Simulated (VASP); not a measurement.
# CsCl: relaxation of cell and atoms with r2SCAN

CsCl:

```
Cs Cl
1.0
     4.07541    0.00000    0.00000
     0.00000    4.07541    0.00000
     0.00000    0.00000    4.07541
Cs Cl
1 1
Direct
  0.00000 0.00000 0.00000
  0.50000 0.50000 0.50000
```

* Program: VASP 6.6.1
* Task: relaxation of cell and atoms
* Functional: r2SCAN
* Potentials or basis: VASP PAW PBE potentials, release 64 (Cs_sv, Cl)
* Cutoff: 550 eV
* k mesh: 6 × 6 × 6
* Occupations: gaussian, width 0.0647 eV
* Spin: no spin polarisation
* Dipole correction: no
* Further INCAR settings: ALGO = Normal; EDIFF = 1e-07; IBRION = 2; EDIFFG = -0.01; NSW = 100; ISIF = 3

```
Relaxed volume                        : 35.56 Å³/atom
Relaxed cell                          : a = 4.143 Å, b = 4.143 Å, c = 4.143 Å, α = 90.00°, β = 90.00°, γ = 90.00°
Space group after relaxing (to 0.1 Å) : Pm-3m (No. 221)
Energy gained by relaxing             : 5.3 meV/atom
Ionic steps                           : 4
Pressure after relaxing               : 0.0 GPa
Band gap on the k mesh                : 5.91 eV
```

The path:
```
step  energy change (eV)  largest force (eV/Å)  pressure (GPa)  volume (Å³)
   1              0.0000                0.0000            1.05        67.69
   2             -0.0093                0.0000            0.34        69.89
   3             -0.0104                0.0000           -0.08        71.41
   4             -0.0105                0.0000           -0.01        71.11
```

Final structure:
```
CELL_PARAMETERS angstrom
4.14297 0.00000 0.00000
0.00000 4.14297 0.00000
0.00000 0.00000 4.14297
ATOMIC_POSITIONS crystal
Cs 0.00000 0.00000 0.00000
Cl 0.50000 0.50000 0.50000
```

Levels at points of the mesh, in eV from the valence-band top:
| k point | band 4 | band 5 | band 6 | band 7 | band 8 | band 9 | band 10 | band 11 | band 12 |
| --- | --- | --- | --- | --- | --- | --- | --- | --- | --- |
| (0.00, 0.00, 0.00) | -6.03 | -6.03 | 0.00 | 0.00 | 0.00 | 5.91 | 5.91 | 5.99 | 10.69 |
| (0.50, 0.00, 0.00) | -5.89 | -5.89 | -1.12 | -0.22 | -0.22 | 6.94 | 8.24 | 9.56 | 9.89 |
| (0.50, 0.50, 0.00) | -6.78 | -5.81 | -0.43 | -0.43 | -0.05 | 6.55 | 6.64 | 8.62 | 8.62 |
| (0.50, 0.50, 0.50) | -6.55 | -6.55 | -1.06 | -1.06 | -1.06 | 9.12 | 9.12 | 9.12 | 11.23 |

It took 4.8 min on 1 thread of Intel Xeon 8259CL (shared host), peak memory 0.2 GiB.

Caveat: the PAW data sets were made with another functional, which shifts forces and pressure a little; spin-orbit coupling is left out, which moves the levels of the heavy elements. Zero-point motion and thermal expansion aren't in these numbers.
